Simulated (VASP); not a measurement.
# MnSb (P6_3/mmc) in VASP: a series of runs

Aim: see how the results for MnSb move with the level of theory and the settings. Levels: PBE, LDA. Tasks: single point, relaxation of cell and atoms.

All numbers are computed with VASP 6.6.1; they aren't measurements. Logs are shortened: lines on timing, memory, paths and dates and some standing lists are left out, and cuts for length are marked.

### Step 1. The cell of the first run

It takes space group P6_3/mmc (No. 194, hexagonal). The conventional cell has a = 4.150 Å, b = 4.150 Å, c = 5.780 Å, α = 90.00°, β = 90.00°, γ = 120.00°. Sb (site symmetry -6m2) has 6 Mn at 2.80 Å and 6 Sb at 3.75 Å within 3.8 Å. Within 3.7 Å of Mn (site symmetry -3m) lie 6 Sb at 2.80 Å and 2 Mn at 2.89 Å.

### Step 2. Single point, PBE, collinear spin, ferromagnetic start

INCAR reads:

```
  PREC = Accurate
  ENCUT = 520
  EDIFF = 1E-7
  ISMEAR = 0
  SIGMA = 0.016
  LREAL = False
  LASPH = True
  NELM = 150
  ALGO = Normal
  ISIF = 2
  LWAVE = False
  LCHARG = False
  ISPIN = 2
  MAGMOM = 0 0 4 4
  LORBIT = 11
  LMAXMIX = 4
  GGA = PE
  NBANDS = 30
```

KPOINTS reads:

```
Automatic mesh
0
Gamma
  7 7 5
```

POSCAR reads:

```
MnSb
1.0
    4.1500000000      0.0000000000      0.0000000000
   -2.0750000000      3.5940054257      0.0000000000
    0.0000000000      0.0000000000      5.7800000000
Sb Mn
2 2
Direct
    0.6666666667      0.3333333333      0.7500000000
    0.3333333333      0.6666666667      0.2500000000
    0.0000000000      0.0000000000      0.5000000000
    0.0000000000      0.0000000000      0.0000000000
```

Potentials or basis: VASP PAW PBE potentials, release 64 (Sb, Mn_pv).

Run with:

```console
$ cat potpaw_PBE.64/Sb/POTCAR potpaw_PBE.64/Mn_pv/POTCAR > POTCAR
$ mpirun -np 1 vasp_std > vasp.out
```

OUTCAR:

```text
PREC = Accurate
   ENCUT = 520
   EDIFF = 1E-7
   ISMEAR = 0
   LREAL = False
   LASPH = True
   NELM = 150
   ISIF = 2
   ISPIN = 2
   LORBIT = 11
   GGA = PE

 ion  position               nearest neighbor table
   1  0.667  0.333  0.750-   3 2.80   4 2.80   3 2.80   4 2.80   3 2.80   4 2.80   2 3.75   2 3.75
                             2 3.75   2 3.75   2 3.75   2 3.75
   2  0.333  0.667  0.250-   3 2.80   4 2.80   3 2.80   4 2.80   3 2.80   4 2.80   1 3.75   1 3.75
                             1 3.75   1 3.75   1 3.75   1 3.75
   3  0.000  0.000  0.500-   1 2.80   2 2.80   2 2.80   1 2.80   1 2.80   2 2.80   4 2.89   4 2.89

   4  0.000  0.000  0.000-   1 2.80   2 2.80   2 2.80   1 2.80   1 2.80   2 2.80   3 2.89   3 2.89

  LATTYP: Found a hexagonal cell.
 ALAT       =     4.1500000000
 C/A-ratio  =     1.3927710843

  Lattice vectors:

 A1 = (   4.1500000000,   0.0000000000,   0.0000000000)
 A2 = (  -2.0750000000,   3.5940054257,   0.0000000000)
 A3 = (   0.0000000000,   0.0000000000,   5.7800000000)

Analysis of symmetry for initial positions (statically):
=====================================================================
 Subroutine PRICEL returns:
 Original cell was already a primitive cell.

 Routine SETGRP: Setting up the symmetry group for a
 hexagonal supercell.

 Subroutine GETGRP returns: Found 24 space group operations
 (whereof 12 operations were pure point group operations)
 out of a pool of 24 trial point group operations.

The static configuration has the point symmetry D_3d.
 The point group associated with its full space group is D_6h.

Analysis of symmetry for dynamics (positions and initial velocities):
=====================================================================
 Subroutine PRICEL returns:
 Original cell was already a primitive cell.

 Routine SETGRP: Setting up the symmetry group for a
 hexagonal supercell.

 Subroutine GETGRP returns: Found 24 space group operations
 (whereof 12 operations were pure point group operations)
 out of a pool of 24 trial point group operations.

The dynamic configuration has the point symmetry D_3d.
 The point group associated with its full space group is D_6h.

Analysis of structural, dynamic, and magnetic symmetry:
=====================================================================
 Subroutine PRICEL returns:
 Original cell was already a primitive cell.

 Routine SETGRP: Setting up the symmetry group for a
 hexagonal supercell.

 Subroutine GETGRP returns: Found 24 space group operations
 (whereof 12 operations were pure point group operations)
 out of a pool of 24 trial point group operations.

The overall configuration has the point symmetry D_3d.
 The point group associated with its full space group is D_6h.

 Subroutine INISYM returns: Found 24 space group operations
 (whereof 12 operations are pure point group operations),
 and found     1 'primitive' translations

----------------------------------------------------------------------------------------

                                     Primitive cell

  volume of cell :      86.2094

  direct lattice vectors                    reciprocal lattice vectors
     4.150000000  0.000000000  0.000000000     0.240963855  0.139120547  0.000000000
    -2.075000000  3.594005426  0.000000000     0.000000000  0.278241094  0.000000000
     0.000000000  0.000000000  5.780000000     0.000000000  0.000000000  0.173010381

  length of vectors
     4.150000000  4.150000000  5.780000000     0.278241094  0.278241094  0.173010381

  position of ions in fractional coordinates (direct lattice)
     0.666666667  0.333333333  0.750000000
     0.333333333  0.666666667  0.250000000
     0.000000000  0.000000000  0.500000000
     0.000000000  0.000000000  0.000000000

  ion indices of the primitive-cell ions
   primitive index   ion index
                 1           1
                 2           2
                 3           3
                 4           4

----------------------------------------------------------------------------------------

 KPOINTS: Automatic mesh

Automatic generation of k-mesh.
 Grid dimensions read from file:
 generate k-points for:    7    7    5

 Generating k-lattice:

  Cartesian coordinates                     Fractional coordinates (reciprocal lattice)
     0.034423408  0.019874364  0.000000000     0.142857143  0.000000000  0.000000000
     0.000000000  0.039748728  0.000000000     0.000000000  0.142857143  0.000000000
     0.000000000  0.000000000  0.034602076     0.000000000  0.000000000  0.200000000

  Length of vectors
     0.039748728  0.039748728  0.034602076

  Shift w.r.t. Gamma in fractional coordinates (k-lattice)
     0.000000000  0.000000000  0.000000000

 Subroutine IBZKPT returns following result:
 ===========================================

 Found     24 irreducible k-points:

 Following reciprocal coordinates:
            Coordinates               Weight
  0.000000  0.000000  0.000000      1.000000
[... 31 lines left out ...]
   NFREE  =      0    steps in history (QN), initial steepest desc. (CG)
   ISIF   =      2    stress and relaxation
   ISYM   =      2    0-nonsym 1-usesym 2-fastsym
   POTIM  = 0.5000    time-step for ionic-motion
   TEBEG  =    0.0;   TEEND  =   0.0 temperature during run
   PSTRESS=    0.0 pullay stress
   NELECT =      36.0000    total number of electrons
   NUPDOWN=      -1.0000    fix difference up-down
   EMIN   =  10.00;   EMAX   =-10.00  energy-range for DOS
   EFERMI =   0.00;   METHOD = LEGACY
   ISMEAR =     0;   SIGMA  =   0.02  broadening in eV -4-tet -1-fermi 0-gaus
   EFERMI_NEDOS =   21; number of points for ismear=-14 and -15
   IALGO  =     38    algorithm
   IMIX   =      4    mixing-type and parameters
     AMIX     =   0.40;   BMIX     =  1.00
     AMIX_MAG =   1.60;   BMIX_MAG =  1.00
  volume/ion in A,a.u.               =      21.55       145.44
  Fermi-wavevector in a.u.,A,eV,Ry     =   1.223651  2.312364 20.372288  1.497321
  Thomas-Fermi vector in A             =   2.358754
   LORBIT       =     11    0 simple, 1 ext, 2 COOP (PROOUT), +10 PAW based schemes
   GGA     = PE    functional components
   LHFCALC =     F    Hartree Fock is set to
   AEXX    =    0.0000 exact exchange contribution
   IVDW    =     0    specifies the selected vdW correction
   LEPSILON=     F    determine dielectric tensor
   LRPA    =     F    only Hartree local field effects (RPA)
 spin polarized calculation
 Gauss-broadening in eV      SIGMA  =   0.02
  energy-cutoff  :      520.00
  volume of cell :       86.21
 maximum number of plane-waves:      2350
 NGX is ok and might be reduce to    32

 number of electron      36.0000010 magnetization       6.6839627

 Free energy of the ion-electron system (eV)
  ---------------------------------------------------
  ext. energy  EPLUGINS =         0.00000000
  ---------------------------------------------------
  free energy    TOTEN  =       -26.31076924 eV

  energy without entropy =      -26.31007638  energy(sigma->0) =      -26.31042281

 E-fermi :   7.6280     XC(G=0): -10.6089

 val. band max:        7.6250839112   @ k =   0.2857   0.0000   0.4000
 cond. band min:       7.6335486519   @ k =   0.0000   0.0000   0.4000
 fundamental gap:      0.0084647407
 Fermi energy:         7.6279965631

 spin component 1

 k-point     1 :       0.0000    0.0000    0.0000
  band No.  band energies     occupation
      1     -42.2927      1.00000
      2     -42.2927      1.00000
      3     -42.2853      1.00000
      4     -42.2853      1.00000
      5     -42.0606      1.00000
      6     -41.9812      1.00000
[... 781 lines left out ...]
     29      15.1386      0.00000
     30      15.4238      0.00000
 Fermi energy:         7.6279965631

 spin component 2

 k-point     1 :       0.0000    0.0000    0.0000
  band No.  band energies     occupation
      1     -38.6624      1.00000
      2     -38.6624      1.00000
      3     -38.6533      1.00000
      4     -38.6533      1.00000
      5     -38.6116      1.00000
      6     -38.5173      1.00000
[... 781 lines left out ...]
     29      15.4821      0.00000
     30      15.8371      0.00000

------------------------ aborting loop because EDIFF is reached ----------------------------------------

  FORCE on cell =-STRESS in cart. coord.  units (eV):
  Direction    XX          YY          ZZ          XY          YZ          ZX
  --------------------------------------------------------------------------------------
  -------------------------------------------------------------------------------------
  Total       -1.5972857     -1.5972857     -2.2536594      0.0000000      0.0000000      0.0000000
  in kB      -29.6851009    -29.6851009    -41.8836196      0.0000000      0.0000000      0.0000000
  external PRESSURE =     -33.7512738 kB  Pullay stress =       0.0000000 kB

 VOLUME and BASIS-vectors are now :
 -----------------------------------------------------------------------------
  energy-cutoff  :      520.00
  volume of cell :       86.21
      direct lattice vectors                 reciprocal lattice vectors
     4.150000000  0.000000000  0.000000000     0.240963855  0.139120547  0.000000000
    -2.075000000  3.594005426  0.000000000     0.000000000  0.278241094  0.000000000
     0.000000000  0.000000000  5.780000000     0.000000000  0.000000000  0.173010381

 POSITION                                       TOTAL-FORCE (eV/Angst)
 -----------------------------------------------------------------------------------
      2.07500      1.19800      4.33500        -0.000000      0.000000      0.000000
     -0.00000      2.39600      1.44500         0.000000     -0.000000      0.000000
      0.00000      0.00000      2.89000        -0.000000      0.000000      0.000000
      0.00000      0.00000      0.00000        -0.000000      0.000000      0.000000
 -----------------------------------------------------------------------------------
    total drift:                               -0.000000      0.000000      0.000000

  FREE ENERGIE OF THE ION-ELECTRON SYSTEM (eV)
  ---------------------------------------------------
  free  energy   TOTEN  =       -26.3107692418 eV

  energy  without entropy=      -26.3100763775  energy(sigma->0) =      -26.31042281

 total charge

# of ion       s       p       d       tot
------------------------------------------
    1        1.141   1.263   0.041   2.444
    2        1.141   1.263   0.041   2.444
    3        0.273   6.208   5.033  11.514
    4        0.273   6.208   5.033  11.514
--------------------------------------------------
tot          2.828  14.941  10.148  27.916

 magnetization (x)

# of ion       s       p       d       tot
------------------------------------------
    1        0.010  -0.146   0.006  -0.130
    2        0.010  -0.146   0.006  -0.130
    3        0.037   0.026   3.330   3.393
    4        0.037   0.026   3.330   3.393
--------------------------------------------------
tot          0.094  -0.240   6.672   6.525
```

Run time: 65 s. Hardware: 1 thread of Intel Xeon 6975P-C (Granite Rapids), shared host; peak memory 0.3 GiB.

Results:

| Property | Result |
| --- | --- |
| Free energy | -26.3108 eV |
| Pressure | -3.4 GPa |
| Net moment | 6.68 μB per cell |
| Site moments | Sb -0.13; Mn +3.39 μB |
| Valence electrons inside the program's atomic spheres | Sb 2.44; Mn 11.51 |

Caveat: the cell stands under tension; spin-orbit coupling is left out, which moves the levels of the heavy elements; the run started ferromagnetic, and an antiferromagnetic order may lie lower in energy.

### Step 3. Single point, PBE, collinear spin, ferromagnetic start

INCAR reads:

```
SYSTEM = MnSb
ALGO = Normal ; EDIFF = 1E-7
ENCUT = 520 ; GGA = PE
ISIF = 2 ; ISMEAR = 0
ISPIN = 2 ; LASPH = .TRUE.
LCHARG = .FALSE. ; LMAXMIX = 4
LORBIT = 11 ; LREAL = .FALSE.
LWAVE = .FALSE. ; MAGMOM = 0 0 4 4
NBANDS = 30 ; NELM = 150
PREC = Accurate ; SIGMA = 0.017
```

KPOINTS reads:

```
k-points
0
G
  7 7 5
  0 0 0
```

POSCAR is that of step 2.

Potentials or basis: VASP PAW PBE potentials, release 64 (Sb, Mn_pv).

Run with:

```console
$ cat potpaw_PBE.64/Sb/POTCAR potpaw_PBE.64/Mn_pv/POTCAR > POTCAR
$ mpirun -np 1 vasp_std > vasp.out
```

Wall time 82 s (1 thread of Intel Xeon 6975P-C (Granite Rapids), shared host); peak memory 0.3 GiB.

It converged, with:

| Item | Value |
| --- | --- |
| Free energy | -26.3108 eV |
| Pressure | -3.4 GPa |
| Net moment | 6.68 μB per cell |
| Site moments | Sb -0.13; Mn +3.39 μB |
| Valence electrons inside the program's atomic spheres | Sb 2.44; Mn 11.51 |

Stress tensor (GPa, compression positive):
```
-2.97  0.00  0.00
 0.00 -2.97  0.00
 0.00  0.00 -4.19
```

Levels at points of the mesh, in eV from the Fermi level:
Spin up:
```tsv
k point	band 19	band 20	band 21	band 22	band 23	band 24
(0.00, 0.00, 0.00)	-0.50	0.52	0.52	2.28	2.28	2.65
```
Spin down:
| k point | band 12 | band 13 | band 14 | band 15 | band 16 | band 17 | band 18 | band 19 |
| --- | --- | --- | --- | --- | --- | --- | --- | --- |
| (0.00, 0.00, 0.00) | -0.87 | 0.04 | 0.04 | 0.33 | 0.33 | 0.58 | 0.58 | 1.47 |

Caveat: the cell stands under tension; spin-orbit coupling is left out, which moves the levels of the heavy elements; the run started ferromagnetic, and an antiferromagnetic order may lie lower in energy.

### Step 4. Single point, LDA, collinear spin, ferromagnetic start

This run uses another cell than the first one, of 17.61 Å³/atom.

INCAR reads:

```
SYSTEM = MnSb
PREC     = Accurate       ! precision mode
ENCUT    = 520            ! plane-wave cutoff, eV
EDIFF    = 1E-6           ! SCF threshold, eV
ISMEAR   = -1             ! smearing method
SIGMA    = 0.05           ! smearing width, eV
LREAL    = .FALSE.        ! projectors in reciprocal space
LASPH    = .TRUE.         ! aspherical terms in the spheres
NELM     = 150            ! most SCF steps
ALGO     = Normal         ! electronic algorithm
ISIF     = 2              ! what is computed and relaxed
LWAVE    = .FALSE.        ! write WAVECAR
LCHARG   = .FALSE.        ! write CHGCAR
ISPIN    = 2              ! spin polarisation
MAGMOM   = 0 0 4 4        ! initial moments
LORBIT   = 11             ! projections on sites
LMAXMIX  = 4              ! l up to which the mixer works
GGA      = CA             ! functional
NBANDS   = 30             ! bands
```

KPOINTS reads:

```
regular mesh
0
G
  7 7 5
  0 0 0
```

POSCAR reads:

```
MnSb
1.0
    3.9161624972      0.0000000000      0.0000000000
   -1.9580812486      3.3914962079      0.0000000000
    0.0000000000      0.0000000000      5.3036018623
Sb Mn
2 2
Direct
    0.6666666667      0.3333333333      0.7500000000
    0.3333333333      0.6666666667      0.2500000000
    0.0000000000      0.0000000000      0.5000000000
    0.0000000000      0.0000000000      0.0000000000
```

Potentials or basis: VASP PAW LDA potentials, release 64 (Sb, Mn_pv).

Run with:

```console
$ cat potpaw_LDA.64/Sb/POTCAR potpaw_LDA.64/Mn_pv/POTCAR > POTCAR
$ mpirun -np 1 vasp_std > vasp.out
```

It took 94 s on 1 thread of Intel Xeon Platinum 8488C (Sapphire Rapids), shared host; peak memory 0.21 GiB.

It converged, with:

- Free energy: -29.4805 eV
- Pressure: -0.7 GPa
- Net moment: 4.43 μB per cell
- Site moments: Sb -0.08; Mn +2.23 μB
- Valence electrons inside the program's atomic spheres: Sb 2.55; Mn 11.85

Levels at points of the mesh, in eV from the Fermi level:
Spin up:
```tsv
k point	band 18	band 19	band 20	band 21	band 22	band 23
(0.00, 0.00, 0.00)	-0.83	0.91	0.91	0.99	3.41	3.49
```
Spin down:
```tsv
k point	band 12	band 13	band 14	band 15	band 16	band 17	band 18	band 19	band 20	band 21
(0.00, 0.00, 0.00)	-1.69	-0.81	-0.81	-0.20	-0.20	1.07	1.07	1.13	1.13	2.73
```

Caveat: spin-orbit coupling is left out, which moves the levels of the heavy elements; the run started ferromagnetic, and an antiferromagnetic order may lie lower in energy.

### Step 5. Relaxation of cell and atoms, LDA, collinear spin, ferromagnetic start

INCAR reads:

```
SYSTEM = MnSb
ALGO = Normal ; EDIFF = 1E-6
EDIFFG = -0.01 ; ENCUT = 600
GGA = CA ; IBRION = 2
ISIF = 3 ; ISMEAR = -1
ISPIN = 2 ; LASPH = .TRUE.
LCHARG = .FALSE. ; LMAXMIX = 4
LORBIT = 11 ; LREAL = .FALSE.
LWAVE = .FALSE. ; MAGMOM = 0 0 4 4
NELM = 150 ; NSW = 60
PREC = Accurate ; SIGMA = 0.05
```

KPOINTS reads:

```
k-points
0
G
  7 7 5
  0 0 0
```

POSCAR reads:

```
MnSb
1.0
    4.1500000000      0.0000000000      0.0000000000
   -2.0750000000      3.5940054257      0.0000000000
    0.0000000000      0.0000000000      5.7800000000
Sb Mn
2 2
Direct
    0.6666666667      0.3333333333      0.7500000000
    0.3333333333      0.6666666667      0.2500000000
    0.0000000000      0.0000000000      0.5000000000
    0.0000000000      0.0000000000      0.0000000000
```

Run with:

```console
$ cat potpaw_LDA.64/Sb/POTCAR potpaw_LDA.64/Mn_pv/POTCAR > POTCAR
$ mpirun -np 1 vasp_std > vasp.out
```

It took 16 min on 1 thread of Intel Xeon Platinum 8488C (Sapphire Rapids), shared host; peak memory 0.28 GiB.

The run converged. Its results:

| Property | Result |
| --- | --- |
| Free energy | -29.5239 eV |
| Relaxed volume | 16.58 Å³/atom |
| Relaxed cell | a = 4.027 Å, b = 4.027 Å, c = 4.721 Å, α = 90.00°, β = 90.00°, γ = 120.00° |
| Space group after relaxing (to 0.1 Å) | P6_3/mmc (No. 194) |
| Energy gained by relaxing | 194.3 meV/atom |
| Ionic steps | 13 |
| Pressure after relaxing | 0.0 GPa |
| Band gap on the k mesh | zero (filled and empty bands overlap) |
| Net moment | 0.00 μB per cell |
| Valence electrons inside the program's atomic spheres | Sb 2.55; Mn 12.00 |

Stress tensor (GPa, compression positive):
```
 0.06  0.00  0.00
 0.00  0.06  0.00
 0.00  0.00 -0.04
```

Step by step:
```csv
step,energy change (eV),largest force (eV/Å),pressure (GPa),volume (Å³)
1,0.0000,0.0000,-11.22,86.21
2,-0.4033,0.0000,-5.20,68.72
3,0.0323,0.0000,24.16,58.97
4,-0.4475,0.0000,-0.73,66.58
5,-0.4488,0.0000,0.31,66.14
6,-0.6088,0.0000,5.09,64.24
7,-0.6415,0.0000,8.45,63.13
8,-0.7196,0.0000,5.84,64.04
9,-0.7694,0.0000,2.37,65.45
10,-0.7695,0.0000,1.99,65.58
11,-0.7753,0.0000,1.02,65.95
12,-0.7771,0.0000,0.09,66.30
13,-0.7771,0.0000,0.03,66.32
```

Final structure:
```cif
data_structure
_symmetry_space_group_name_H-M 'P 1'
_symmetry_Int_Tables_number 1
_cell_length_a 4.0273
_cell_length_b 4.0273
_cell_length_c 4.7213
_cell_angle_alpha 90.000
_cell_angle_beta 90.000
_cell_angle_gamma 120.000
_cell_volume 66.32
loop_
_atom_site_label
_atom_site_type_symbol
_atom_site_fract_x
_atom_site_fract_y
_atom_site_fract_z
_atom_site_occupancy
Sb1 Sb 0.66667 0.33333 0.75000 1
Sb2 Sb 0.33333 0.66667 0.25000 1
Mn1 Mn 0.00000 0.00000 0.50000 1
Mn2 Mn 0.00000 0.00000 0.00000 1
```

Levels at points of the mesh, in eV from the Fermi level:
Spin up:
| k point | band 16 | band 17 | band 18 | band 19 | band 20 | band 21 |
| --- | --- | --- | --- | --- | --- | --- |
| (0.00, 0.00, 0.00) | -0.50 | 0.74 | 0.74 | 0.79 | 0.79 | 2.74 |
Spin down:
```csv
k point,band 16,band 17,band 18,band 19,band 20,band 21
"(0.00, 0.00, 0.00)",-0.51,0.73,0.73,0.79,0.79,2.74
```

Caveat: the volume moved by over 15 % at a fixed basis, so the end points are rough; the moments typed at the start vanished in this run; spin-orbit coupling is left out, which moves the levels of the heavy elements.

### Step 6. Overview

```csv
level,potentials or basis,cell,smearing,gap on the mesh (eV),pressure (GPa),moment (μB)
PBE,"VASP PAW PBE potentials, release 64 (Sb, Mn_pv)","a = 4.150, b = 4.150, c = 5.780 Å, angles 90.0, 90.0, 120.0°, 4 atoms",gaussian 0.016 eV,none,-3.4,6.68
PBE,"VASP PAW PBE potentials, release 64 (Sb, Mn_pv)","a = 4.150, b = 4.150, c = 5.780 Å, angles 90.0, 90.0, 120.0°, 4 atoms",gaussian 0.017 eV,none,-3.4,6.68
LDA,"VASP PAW LDA potentials, release 64 (Sb, Mn_pv)","a = 3.916, b = 3.916, c = 5.304 Å, angles 90.0, 90.0, 120.0°, 4 atoms",fermi-dirac 0.05 eV,none,-0.7,4.43
```

Alike in all rows: task single point; spin collinear, ferromagnetic start; k mesh 7 × 7 × 5; cutoff (eV) 520.

Caveats: spin-orbit coupling is left out, which moves the levels of the heavy elements; the run started ferromagnetic, and an antiferromagnetic order may lie lower in energy; the cell stands under tension (at least some runs).

Absolute energies hang on the potentials; compare differences alone.

The gap in the log of VASP goes by the Fermi energy; the results here count the filled bands.